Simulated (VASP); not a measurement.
Crystal: Tc.

```
CELL_PARAMETERS angstrom
3.85000 0.00000 0.00000
0.00000 3.85000 0.00000
0.00000 0.00000 3.85000
ATOMIC_POSITIONS crystal
Tc 0.00000 0.00000 0.00000
Tc 0.00000 0.50000 0.50000
Tc 0.50000 0.00000 0.50000
Tc 0.50000 0.50000 0.00000
```

This isn't the form of Tc at room conditions, which is hcp.

| Quantity | Value |
| --- | --- |
| Program | VASP 6.6.1 |
| Task | relaxation of volume and atoms at fixed shape |
| Functional | LDA |
| Potentials or basis | VASP PAW LDA potentials, release 64 (Tc_pv) |
| Cutoff | 600 eV |
| k mesh | 7 × 7 × 7 |
| Occupations | fermi-dirac, width 0.05 eV |
| Spin | no spin polarisation |

At the start: pressure -9.4 GPa; volume 14.27 Å³/atom.

**Question.** How do energy, volume and symmetry change on relaxing?

**Answer.** Over 4 steps the energy falls by 12.6 meV/atom and the volume is 13.85 Å³/atom (-2.9 %); space group Fm-3m (No. 225, to 0.1 Å) before and after.

The path:
```
step  energy change (eV)  largest force (eV/Å)  pressure (GPa)  volume (Å³)
   1              0.0000                0.0000           -9.45        57.07
   2              0.5228                0.0000           39.97        50.40
   3             -0.0504                0.0000           -0.43        55.47
   4             -0.0505                0.0000           -0.04        55.41
```

Final structure:
```yaml
crystal:
  lattice:
    - [3.81234, 0.00000, 0.00000]
    - [0.00000, 3.81234, 0.00000]
    - [0.00000, 0.00000, 3.81234]
  atoms:
    - { symbol: Tc, position: [0.00000, 0.00000, 0.00000] }
    - { symbol: Tc, position: [0.00000, 0.50000, 0.50000] }
    - { symbol: Tc, position: [0.50000, 0.00000, 0.50000] }
    - { symbol: Tc, position: [0.50000, 0.50000, 0.00000] }
```

Cost: the LDA cell relaxation behind this (4 atoms in its input) took 34 s of wall time on one MPI rank of Intel Xeon 6975P-C (Granite Rapids). Command: `mpirun -np 1 vasp_std > vasp.out`. The host was shared with other jobs.
